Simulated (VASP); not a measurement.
Input of a VASP 6.6.1 run:

File INCAR:

```
SYSTEM = GaGe3
PREC = Accurate
ENCUT = 500
EDIFF = 1E-7
ISMEAR = 0
SIGMA = 0.1
LREAL = .False.
LASPH = .True.
NELM = 120
ALGO = Normal
ISIF = 3
LWAVE = .False.
LCHARG = .False.
GGA = PE
IBRION = 2
NSW = 80
EDIFFG = -0.02
GGA_COMPAT = .False.
NELMIN = 4
```

Contents of KPOINTS:

```
regular mesh
0
Gamma
  6 6 6
  0 0 0
```

File POSCAR:

```
GaGe3
1.0
    0.0000000000      3.3954608588      3.3954608588
    3.3954608588      0.0000000000      3.3954608588
    3.3954608588      3.3954608588      0.0000000000
Ga Ge
1 3
Direct
    0.0000000000      0.0000000000      0.0000000000
    0.5000000000      0.5000000000      0.5000000000
    0.2500000000      0.2500000000      0.2500000000
    0.7500000000      0.7500000000      0.7500000000
```

Potentials or basis: VASP PAW PBE potentials, release 64 (Ga_d, Ge_d).

Command:

```bash
$ cat potpaw_PBE.64/Ga_d/POTCAR potpaw_PBE.64/Ge_d/POTCAR > POTCAR
$ mpirun -np 1 vasp_std > vasp.out
```

(1) Predict the band gap on the k mesh.

## Answers

(1) zero (an odd number of electrons rules out a gap without spin polarisation).

Caveat: the relaxation stopped at its first step, so nothing moved; an odd number of electrons without spin polarisation forces a metal; a magnetic or distorted state may lie lower.

The PBE cell relaxation behind this (4 atoms in its input) took 24 s on one MPI rank of Intel Xeon 8481C. The host was shared with other jobs.
